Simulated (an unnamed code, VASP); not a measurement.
**AgCl in VASP and in the unnamed code**

The input INCAR:

```
SYSTEM = AgCl
ALGO     = Normal         ! electronic algorithm
EDIFF    = 1E-6           ! SCF threshold, eV
ENCUT    = 520            ! plane-wave cutoff, eV
GGA      = PS             ! functional
ISIF     = 2              ! what is computed and relaxed
ISMEAR   = -1             ! smearing method
LASPH    = .TRUE.         ! aspherical terms in the spheres
LCHARG   = .FALSE.        ! write CHGCAR
LREAL    = .FALSE.        ! projectors in reciprocal space
LWAVE    = .FALSE.        ! write WAVECAR
NBANDS   = 26             ! bands
NELM     = 80             ! most SCF steps
PREC     = Accurate       ! precision mode
SIGMA    = 0.03           ! smearing width, eV
```

File KPOINTS:

```
k-points
0
G
  9 9 8
  0 0 0
```

Contents of POSCAR:

```
AgCl
1.0
    1.8709097030     -5.5565952358      0.0000000000
    1.8709097030      5.5565952358      0.0000000000
    0.0000000000      0.0000000000      3.9632777235
Ag Cl
2 2
Direct
    0.3965554000      0.6034446000      0.7500000000
    0.6034446000      0.3965554000      0.2500000000
    0.8654487300      0.1345512700      0.2500000000
    0.1345512700      0.8654487300      0.7500000000
```

Input for the unnamed code:

```yaml
crystal:
  lattice:
    - [1.870909703, -5.5565952358, 0.0]
    - [1.870909703, 5.5565952358, 0.0]
    - [0.0, 0.0, 3.9632777235]
  atoms:
    - { symbol: Ag, position: [0.3965554, 0.6034446, 0.75] }
    - { symbol: Ag, position: [0.6034446, 0.3965554, 0.25] }
    - { symbol: Cl, position: [0.86544873, 0.13455127, 0.25] }
    - { symbol: Cl, position: [0.13455127, 0.86544873, 0.75] }
kpoints:
  mp_grid: { grid: [9, 9, 8] }
  band_path:
    path:
      - [0.0, 0.0, 0.0]
      - [-0.5, 0.5, 0.0]
      - [-0.2783418463, 0.7216581537, 0.0]
      - [0.2783418463, 0.2783418463, 0.0]
      - [0.0, 0.0, 0.0]
      - [0.0, 0.0, 0.5]
      - [0.2783418463, 0.2783418463, 0.5]
      - [-0.2783418463, 0.7216581537, 0.5]
      - [-0.5, 0.5, 0.5]
    npoints: 5
scf:
  occupations: { method: fermi_dirac, width: 0.03 }
hamiltonian:
  xc: pbesol
  pseudopotentials: { kind: all_electron, lapw: { basis_error: 0.001 } }
output:
  forces: true
  stress: true
  eigenvalues: true
```

Change from the starting cell: zz strain of +1 %.

Alike in both runs: task single point; functional PBEsol; k mesh 9 × 9 × 8; occupations fermi-dirac, width 0.03 eV; no spin polarisation.

```csv
,VASP,unnamed code
version,VASP 6.6.1,unnamed code
potentials or method,"VASP PAW PBE potentials, release 64 (Ag, Cl), cutoff 520 eV","all-electron LAPW, scalar-relativistic"
```

The unnamed code gave:

| Quantity | Value |
| --- | --- |
| pressure (GPa) | -3.4 |
| traceless stress, the component that is largest in VASP (GPa) | 0.70 |
| rms of the force components (eV/Å) | 0.016 |

What did VASP give for the same quantities?

Pressure (GPa): -3.5; traceless stress, the component that is largest in VASP (GPa): 0.73; rms of the force components (eV/Å): 0.018.

VASP's potentials were made for PBE, not for PBEsol. Atom by atom the forces differ by 0.002 eV/Å (rms over components). The unnamed code ran all-electron here, and VASP with PAW potentials.

Time and hardware:

- unnamed code: 101 s of wall time on 1 thread of an Arm Neoverse V2, started by `dft run input.yaml --threads 1 --pin off --max-ram 6144MiB --backend cpu --events-out ev --progress --plain --runs-dir out`.

Each time is that of a single run on a shared host, so it is rough. A run may also have computed things that aren't shown. The unnamed code was a development build.
